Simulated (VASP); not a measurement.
A run of VASP 6.6.1 is set up as follows.

The input INCAR:

```
SYSTEM = Os
PREC     = Accurate       ! precision mode
ENCUT    = 600            ! plane-wave cutoff, eV
EDIFF    = 1E-7           ! SCF threshold, eV
ISMEAR   = -1             ! smearing method
SIGMA    = 0.1            ! smearing width, eV
LREAL    = .False.        ! projectors in reciprocal space
LASPH    = .True.         ! aspherical terms in the spheres
NELM     = 120            ! most SCF steps
ALGO     = Normal         ! electronic algorithm
ISIF     = 3              ! what is computed and relaxed
LWAVE    = .False.        ! write WAVECAR
LCHARG   = .False.        ! write CHGCAR
GGA      = PS             ! functional
IBRION   = 2              ! ionic algorithm
NSW      = 80             ! ionic steps
EDIFFG   = -0.01          ! ionic threshold
GGA_COMPAT= .False.      
NELMIN   = 4
```

File KPOINTS:

```
Automatic mesh
0
Gamma
  14 14 14
  0 0 0
```

The input POSCAR:

```
Os
1.0
    0.0000000000      1.9125401025      1.9125401025
    1.9125401025      0.0000000000      1.9125401025
    1.9125401025      1.9125401025      0.0000000000
Os
1
Direct
    0.0000000000      0.0000000000      0.0000000000
```

Potentials or basis: VASP PAW PBE potentials, release 64 (Os).

Run with:

```bash
$ cat potpaw_PBE.64/Os/POTCAR > POTCAR
$ mpirun -np 1 vasp_std > vasp.out
```

Q: What does it give for the band gap on the k mesh?

A: Zero (bands 4 and 5 overlap by 3.80 eV).

Q: What does it give for the relaxed volume?

A: 13.98 Å³/atom.

Q: Estimate the space group after relaxing (to 0.1 Å).

A: Fm-3m (No. 225).

Final structure:
```
Os
1.0
     0.00000    1.91188    1.91188
     1.91188    0.00000    1.91188
     1.91188    1.91188    0.00000
Os
1
Direct
  0.00000 0.00000 0.00000
```

Caveat: the PAW data sets were made with another functional, which shifts forces and pressure a little; spin-orbit coupling is left out, which moves the levels of the heavy elements.

Run time: the PBEsol cell relaxation behind this took 20 s of wall time on one MPI rank of Intel Xeon 8481C. The host was shared with other jobs, which can slow a run.
